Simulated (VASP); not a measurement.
Here is a VASP 6.6.1 calculation.

File INCAR:

```
PREC = Accurate
ENCUT = 640
EDIFF = 1E-6
ISMEAR = 0
SIGMA = 0.05
LREAL = False
LASPH = True
NELM = 300
ALGO = Normal
ISIF = 2
LWAVE = False
LCHARG = False
ISPIN = 2
MAGMOM = 0 0 0 0 0 0 0 0 3
LORBIT = 11
LDIPOL = True
IDIPOL = 3
DIPOL = 0.5 0.5 0.333
GGA = PE
NBANDS = 32
GGA_COMPAT = False
NELMDL = -8
AMIX = 0.1
BMIX = 1E-4
AMIX_MAG = 0.4
BMIX_MAG = 1E-4
KPAR = 4
```

The input KPOINTS:

```
regular mesh
0
Gamma
  7 4 1
```

Contents of POSCAR:

```
Si8N
1.0
    3.8510822285      0.0000000000      0.0000000000
    0.0000000000      6.3646810443      0.0000000000
    0.0000000000      0.0000000000     19.7525435318
Si N
8 1
Direct
    0.0000000000      0.9370679282      0.2025055656
    0.0000000000      0.5629320718      0.2025055656
    0.5000000000      0.4370679282      0.2587875163
    0.5000000000      0.0629320718      0.2587875163
    0.5000000000      0.9333044702      0.3720589482
    0.5000000000      0.5666955298      0.3720589482
    0.0000000000      0.4259907587      0.4177964989
    0.0000000000      0.0740092413      0.4177964989
    0.0000000000      0.9259907587      0.4918306605
```

Potentials or basis: VASP PAW PBE potentials, release 64 (Si, N).

Launch:

```sh
$ cat potpaw_PBE.64/Si/POTCAR potpaw_PBE.64/N/POTCAR > POTCAR
$ mpirun -np 4 vasp_std > vasp.out
```

Question: Estimate the net moment.

Answer: 1.21 μB per cell.

Question: What does it give for the largest force?

Answer: 1.245 eV/Å.

Question: Predict the site moments.

Answer: Si -0.09, +0.10, -0.02, +0.02, +0.05, -0.11, -0.03 (each value once); N +0.94 μB.

Forces on the atoms (eV/Å):
```
Si   0.000 -0.531  0.595
Si   0.000  0.523  0.443
Si   0.000 -0.023 -0.670
Si   0.000 -0.035 -0.583
Si   0.000 -0.204 -0.911
Si   0.000 -0.007 -0.031
Si   0.000  1.219  0.223
Si   0.000 -0.878  0.883
N    0.000 -0.064  0.050
```

Time and hardware: the PBE single point behind this (9 atoms in its input) took 6.1 min of wall time on 4 MPI ranks of Intel Xeon Platinum 8259CL (Skylake/Cascade Lake). The host was shared with other jobs.
